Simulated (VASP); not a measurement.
RbAg3:

```
Rb Ag
1.0
     4.98000    0.00000    0.00000
     0.00000    4.98000    0.00000
     0.00000    0.00000    4.98000
Rb Ag
1 3
Direct
  0.00000 0.00000 0.00000
  0.00000 0.50000 0.50000
  0.50000 0.00000 0.50000
  0.50000 0.50000 0.00000
```

| Quantity | Value |
| --- | --- |
| Program | VASP 6.6.1 |
| Task | relaxation of cell and atoms |
| Functional | LDA |
| Potentials or basis | VASP PAW LDA potentials, release 64 (Rb_sv, Ag) |
| Cutoff | 500 eV |
| k mesh | 4 × 4 × 4 |
| Occupations | fermi-dirac, width 0.1 eV |
| Spin | no spin polarisation |

At the start: pressure -6.1 GPa; volume 30.88 Å³/atom.

Problem. Where does the relaxation end?

Solution. Over 5 steps the energy falls by 274.2 meV/atom and the volume is 21.41 Å³/atom (-30.7 %); space group Pm-3m (No. 221, to 0.1 Å) before and after.

Step by step:
| step | energy change (eV) | largest force (eV/Å) | pressure (GPa) | volume (Å³) |
| --- | --- | --- | --- | --- |
| 1 | 0.0000 | 0.0000 | -6.13 | 123.51 |
| 2 | -0.7269 | 0.0000 | -5.22 | 103.58 |
| 3 | -1.0907 | 0.0000 | -1.02 | 87.49 |
| 4 | -1.0948 | 0.0000 | 0.64 | 84.51 |
| 5 | -1.0969 | 0.0000 | -0.03 | 85.63 |

Final structure:
```yaml
crystal:
  lattice:
    - [4.40763, 0.00000, 0.00000]
    - [0.00000, 4.40763, 0.00000]
    - [0.00000, 0.00000, 4.40763]
  atoms:
    - { symbol: Rb, position: [0.00000, 0.00000, 0.00000] }
    - { symbol: Ag, position: [0.00000, 0.50000, 0.50000] }
    - { symbol: Ag, position: [0.50000, 0.00000, 0.50000] }
    - { symbol: Ag, position: [0.50000, 0.50000, 0.00000] }
```

Caveat: the volume moved by over 15 % at a fixed basis, so the end points are rough.

Timing: the LDA cell relaxation behind this (4 atoms in its input) took 98 s of wall time on one MPI rank of Intel Xeon (Emerald Rapids). Command: `mpirun -np 1 vasp_std > vasp.out`. The host was shared with other jobs, which can slow a run.
